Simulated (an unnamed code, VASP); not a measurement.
## Two plane-wave programs on SnO2

```
Sn O
1.0
     0.00000    2.55956    2.55956
     2.55956    0.00000    2.55956
     2.55956    2.55956    0.00000
Sn O
1 2
Direct
  0.00000 0.00000 0.00000
  0.25000 0.25000 0.25000
  0.75000 0.75000 0.75000
```

Change from the starting cell: hydrostatic strain +1.0%.

Alike in both runs: task single point; functional HSE06; k mesh 6 × 6 × 6; occupations fermi-dirac, width 0.02 eV; no spin polarisation.

|  | VASP | unnamed code |
| --- | --- | --- |
| version | VASP 6.6.1 | unnamed code |
| potentials or method | VASP PAW PBE potentials, release 64 (Sn_d, O) | plane waves, PAW |
| plane-wave cutoff (eV) | 520 | 420 |
| valence electrons in the cell | 26 | 26 |

|  | VASP | unnamed code | unnamed code less VASP |
| --- | --- | --- | --- |
| gap on the k mesh at the Fermi level (eV) | 1.34 | 1.36 | +0.013 |
| pressure (GPa) | -8.4 | -9.2 | -0.79 |

With one functional, cell and mesh, what is left measures potentials, basis and numerics. The unnamed code's warnings: stress exchange threshold loose, stress scf threshold loose.
